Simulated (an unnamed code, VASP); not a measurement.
One calculation of Se, two programs

The input INCAR:

```
SYSTEM = Se
PREC     = Accurate       ! precision mode
ENCUT    = 520            ! plane-wave cutoff, eV
EDIFF    = 1E-6           ! SCF threshold, eV
ISMEAR   = 0              ! smearing method
SIGMA    = 0.15           ! smearing width, eV
LREAL    = .False.        ! projectors in reciprocal space
LASPH    = .True.         ! aspherical terms in the spheres
NELM     = 100            ! most SCF steps
ALGO     = Normal         ! electronic algorithm
ISIF     = 2              ! what is computed and relaxed
LWAVE    = .False.        ! write WAVECAR
LCHARG   = .False.        ! write CHGCAR
GGA      = PS             ! functional
NBANDS   = 9              ! bands
```

File KPOINTS:

```
Automatic mesh
0
Gamma
  20 20 20
  0 0 0
```

POSCAR

```
Se
1.0
   -1.6182761842      1.6182761842      1.6182761842
    1.6182761842     -1.6182761842      1.6182761842
    1.6182761842      1.6182761842     -1.6182761842
Se
1
Direct
    0.0000000000      0.0000000000      0.0000000000
```

Input for the unnamed code:

```yaml
crystal:
  lattice:
    - [-1.6182761842, 1.6182761842, 1.6182761842]
    - [1.6182761842, -1.6182761842, 1.6182761842]
    - [1.6182761842, 1.6182761842, -1.6182761842]
  atoms:
    - { symbol: Se, position: [0.0, 0.0, 0.0] }
basis:
  ecutwfc: 420
kpoints:
  mp_grid: { grid: [20, 20, 20] }
hamiltonian:
  xc: pbesol
scf:
  occupations: { method: gaussian, width: 0.15 }
output:
  forces: true
  stress: true
  eigenvalues: true
```

Change from the starting cell: strain -0.050 along x and y, -0.050 along z, atoms carried along.

Alike in both runs: task single point; functional PBEsol; k mesh 20 × 20 × 20; occupations gaussian, width 0.15 eV; no spin polarisation.

|  | VASP | unnamed code |
| --- | --- | --- |
| version | VASP 6.6.1 | unnamed code |
| potentials or method | VASP PAW PBE potentials, release 64 (Se) | scalar-relativistic, plane waves, PAW |
| plane-wave cutoff (eV) | 520 | 420 |
| valence electrons in the cell | 6 | 16 |

```tsv
	VASP	unnamed code	unnamed code less VASP
gap on the k mesh at the Fermi level (eV)	none	none	-
pressure (GPa)	15.0	14.8	-0.21
```

VASP's potentials were made for PBE, not for PBEsol. A gap of «none» marks a metal or a gap that the smearing closes. VASP's potentials hold 6 valence electrons a cell and the unnamed code's 16, so a difference there can come from the potentials and not from the codes.

How long it took:

- unnamed code: 3.4 s of wall time on 1 thread (processor not recorded), started by `dft run input.yaml --threads 1 --pin off --max-ram 1228MiB --backend cpu --events-out ev --progress --plain --runs-dir out`.

Each run was timed once on a host shared with other jobs, which can slow it. A time includes anything else that the run computed. The unnamed code was a development build.
